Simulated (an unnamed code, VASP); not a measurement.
**Two plane-wave programs on Na3Rh**

The input INCAR:

```
SYSTEM = Na3Rh
ALGO = Normal ; EDIFF = 1E-6
EDIFFG = -0.04 ; ENCUT = 600
GGA = PE ; IBRION = 2
ISIF = 3 ; ISMEAR = 0
LASPH = .TRUE. ; LCHARG = .FALSE.
LREAL = .FALSE. ; LWAVE = .FALSE.
NELM = 60 ; NSW = 90
PREC = Accurate ; SIGMA = 0.1
```

File KPOINTS:

```
k-points
0
G
  4 4 4
  0 0 0
```

The input POSCAR:

```
Na3Rh
1.0
    4.1846053971      0.0000000000      0.0000000000
    0.0000000000      4.1846053971      0.0000000000
    0.0000000000      0.0000000000      4.1846053971
Na Rh
3 1
Direct
    0.0000000000      0.5000000000      0.5000000000
    0.5000000000      0.0000000000      0.5000000000
    0.5000000000      0.5000000000      0.0000000000
    0.0000000000      0.0000000000      0.0000000000
```

Input for the unnamed code:

```yaml
crystal:
  lattice:
    - [4.1846053971, 0.0, 0.0]
    - [0.0, 4.1846053971, 0.0]
    - [0.0, 0.0, 4.1846053971]
  atoms:
    - { symbol: Na, position: [0.0, 0.5, 0.5] }
    - { symbol: Na, position: [0.5, 0.0, 0.5] }
    - { symbol: Na, position: [0.5, 0.5, 0.0] }
    - { symbol: Rh, position: [0.0, 0.0, 0.0] }
basis:
  ecutwfc: 420
kpoints:
  mp_grid: { grid: [4, 4, 4] }
hamiltonian:
  xc: pbe
scf:
  occupations: { method: gaussian, width: 0.1 }
  lower_state_search: "off"
output:
  forces: true
  stress: true
  eigenvalues: true
relax:
  adjacent_minimum: "off"
  f_tol: 0.04
  max_steps: 70
  cell: { stress_tol: 0.4 }
```

Alike in both runs: task relaxation of cell and atoms; functional PBE; k mesh 4 × 4 × 4; occupations gaussian, width 0.1 eV; no spin polarisation.

|  | VASP | unnamed code |
| --- | --- | --- |
| version | VASP 6.6.1 | unnamed code |
| potentials or method | VASP PAW PBE potentials, release 64 (Na_pv, Rh_pv), cutoff 600 eV | scalar-relativistic, plane waves, PAW |
| valence electrons in the cell | 36 | 44 |

VASP gave:

- gap on the k mesh at the Fermi level, each at its own relaxed structure (eV): none
- relaxed volume (Å³/atom): 22.79
- relaxed cell length with the largest relative difference (Å): 4.501

Task: What did the unnamed code give for the same quantities?

Result: gap on the k mesh at the Fermi level, each at its own relaxed structure (eV): none; relaxed volume (Å³/atom): 22.50; relaxed cell length with the largest relative difference (Å): 4.481.

A gap of «none» marks a metal or a gap that the smearing closes. VASP's potentials hold 36 valence electrons a cell and the unnamed code's 44, so a difference there can come from the potentials and not from the codes.

The k mesh is coarse, so the values compare programs but aren't converged. Noted on VASP's run: the volume moved by over 15 %.

Time and hardware:

- unnamed code: 8.1 s of wall time on 1 thread of an Arm Neoverse V1, started by `dft run input.yaml --threads 1 --pin off --max-ram 2560MiB --backend cpu --events-out ev --progress --plain --runs-dir out`.

Each run was timed once on a host shared with other jobs, which can slow it. The unnamed code's time covers its whole relaxation, of 5 steps. The unnamed code was a development build.
